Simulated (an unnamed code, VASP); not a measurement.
## One calculation of InPd, two programs

The input INCAR:

```
SYSTEM = InPd
PREC = Accurate
ENCUT = 520
EDIFF = 1E-6
ISMEAR = 0
SIGMA = 0.15
LREAL = .FALSE.
LASPH = .TRUE.
NELM = 60
ALGO = Fast
ISIF = 2
LWAVE = .FALSE.
LCHARG = .FALSE.
GGA = PE
NBANDS = 18
```

Contents of KPOINTS:

```
regular mesh
0
G
  14 14 14
  0 0 0
```

POSCAR

```
InPd
1.0
    3.1895793701      0.0000000000      0.0000000000
    0.0000000000      3.1895793701      0.0000000000
    0.0000000000      0.0000000000      3.5366320477
In Pd
1 1
Direct
   -0.0053840416      0.0000000000      0.0000000000
    0.5058089164      0.5000000000      0.5000000000
```

Input for the unnamed code:

```yaml
crystal:
  lattice:
    - [3.1895793701, 0.0, 0.0]
    - [0.0, 3.1895793701, 0.0]
    - [0.0, 0.0, 3.5366320477]
  atoms:
    - { symbol: In, position: [-0.0053840416, 0.0, 0.0] }
    - { symbol: Pd, position: [0.5058089164, 0.5, 0.5] }
basis:
  ecutwfc: 420
kpoints:
  mp_grid: { grid: [14, 14, 14] }
hamiltonian:
  xc: pbe
scf:
  occupations: { method: gaussian, width: 0.15 }
output:
  forces: true
  stress: true
  eigenvalues: true
```

Change from the starting cell: mode 4 frozen in at -0.019 Å, strain +e along z and -e/2 along x and y +0.0700.

Alike in both runs: task single point; functional PBE; k mesh 14 × 14 × 14; occupations gaussian, width 0.15 eV; no spin polarisation.

```csv
,VASP,unnamed code
version,VASP 6.6.1,unnamed code
potentials or method,"VASP PAW PBE potentials, release 64 (In_d, Pd)","scalar-relativistic, plane waves, PAW"
plane-wave cutoff (eV),520,420
valence electrons in the cell,23,31
```

|  | VASP | unnamed code | unnamed code less VASP |
| --- | --- | --- | --- |
| gap on the k mesh at the Fermi level (eV) | none | none | - |
| pressure (GPa) | 0.6 | 0.6 | -0.06 |
| traceless stress, the component that is largest in VASP (GPa) | -1.62 | -1.63 | -0.005 |
| rms of the force components (eV/Å) | 0.066 | 0.065 | -0.0011 |

Atom by atom the forces differ by 0.001 eV/Å (rms over components). A gap of «none» marks a metal or a gap that the smearing closes. With one functional, cell and mesh, what is left measures potentials, basis and numerics. VASP's potentials hold 23 valence electrons a cell and the unnamed code's 31, so a difference there can come from the potentials and not from the codes.

Run times:

|  | unnamed code | VASP |
| --- | --- | --- |
| wall time | 13 s | not given |
| run on | 1 thread | 1 core |
| processor | Intel Xeon 6975P-C (Granite Rapids) | virtual AMD Turin |
| launch command | `dft run input.yaml --threads 1 --pin off --max-ram 2048MiB --backend cpu --events-out ev --progress --plain --runs-dir out` | `mpirun -np 1 vasp_std > vasp.out` |

Each time is that of a single run on a shared host, so it is rough. A time includes anything else that the run computed. The unnamed code was a development build.
